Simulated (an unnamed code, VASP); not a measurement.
Co: VASP beside the unnamed code

The input POSCAR:

```
Co
1.0
    0.0000000000      2.4832771609      2.4832771609
    2.4832771609      0.0000000000      2.4832771609
    2.4832771609      2.4832771609      0.0000000000
Co
2
Direct
    0.1250000000      0.1250000000      0.1250000000
    0.8750000000      0.8750000000      0.8750000000
```

File INCAR.step1:

```
SYSTEM = Co
PREC = Accurate
ENCUT = 520
ISMEAR = -1
SIGMA = 0.05
LREAL = .FALSE.
LASPH = .TRUE.
NELM = 150
ISPIN = 2
MAGMOM = 1.917 1.917
LMAXMIX = 4
NBANDS = 20
GGA = PE
ALGO = Normal
EDIFF = 1E-4
LWAVE = .TRUE.
LCHARG = .FALSE.
```

INCAR.step2

```
SYSTEM = Co
PREC = Accurate
ENCUT = 520
EDIFF = 1E-7
ISMEAR = -1
SIGMA = 0.05
LREAL = .FALSE.
LASPH = .TRUE.
NELM = 150
ALGO = Normal
ISIF = 2
LWAVE = .FALSE.
LCHARG = .FALSE.
ISPIN = 2
MAGMOM = 1.917 1.917
LORBIT = 11
LMAXMIX = 4
METAGGA = R2SCAN
LMIXTAU = .TRUE.
NBANDS = 20
ISTART = 1
```

Contents of KPOINTS:

```
Automatic mesh
0
G
  12 12 12
  0 0 0
```

Input for the unnamed code:

```yaml
crystal:
  lattice:
    - [0.0, 2.4832771609, 2.4832771609]
    - [2.4832771609, 0.0, 2.4832771609]
    - [2.4832771609, 2.4832771609, 0.0]
  atoms:
    - { symbol: Co, position: [0.125, 0.125, 0.125], spin: 1.917 }
    - { symbol: Co, position: [0.875, 0.875, 0.875], spin: 1.917 }
hamiltonian:
  xc: r2scan
  pseudopotentials:
    kind: paw
    paw:
      Co: "pseudopotentials/Co.paw"
basis:
  ecutwfc: 500
  fft_grid_basis: typed
kpoints:
  mp_grid: { grid: [12, 12, 12], shift: [0, 0, 0] }
magnetization:
  spin_polarized: true
scf:
  occupations: { method: fermi_dirac, width: 0.05 }
  lower_state_search: "off"
output:
  stress: true
  write_density: true
  write_potential: true
  elf: true
  volumetric_format: npy
```

Alike in both runs: task single point; functional r2SCAN; k mesh 12 × 12 × 12; occupations fermi-dirac, width 0.05 eV; collinear spin.

|  | VASP | unnamed code |
| --- | --- | --- |
| version | VASP 6.6.1 | unnamed code |
| potentials or method | VASP PAW PBE potentials, release 64 (Co) | plane waves (500 eV) with PAW, scalar-relativistic |
| plane-wave cutoff (eV) | 520 | 500 |
| valence electrons in the cell | 18 | 34 |

VASP gave:

```
pressure (GPa)                                                : 4.3
net moment per atom (μB)                                      : 1.81
size of the moment on the site where the two differ most (μB) : 1.81
```

Which values does the unnamed code return?

Pressure (GPa): 5.0; net moment per atom (μB): 1.82; size of the moment on the site where the two differ most (μB): 1.89.

VASP's potentials were made for PBE, not for r2SCAN. Site moments also hang on the region over which each program counts them. With one functional, cell and mesh, what is left measures potentials, basis and numerics. VASP's potentials hold 18 valence electrons a cell and the unnamed code's 34, so a difference there can come from the potentials and not from the codes. The unnamed code's warnings: stability check not made.

Run times:

- unnamed code: 44 s of wall time on 1 thread of an Intel Xeon Platinum 8259CL (Skylake/Cascade Lake), started by `dft run input.yaml --threads 1 --pin off --max-ram 3584MiB --backend cpu --events-out ev --progress --plain --runs-dir out`.

Each time is that of a single run on a host shared with other jobs, which can slow it. A run may also have computed things that aren't shown. The unnamed code was a development build. These times show the scale of the cost.
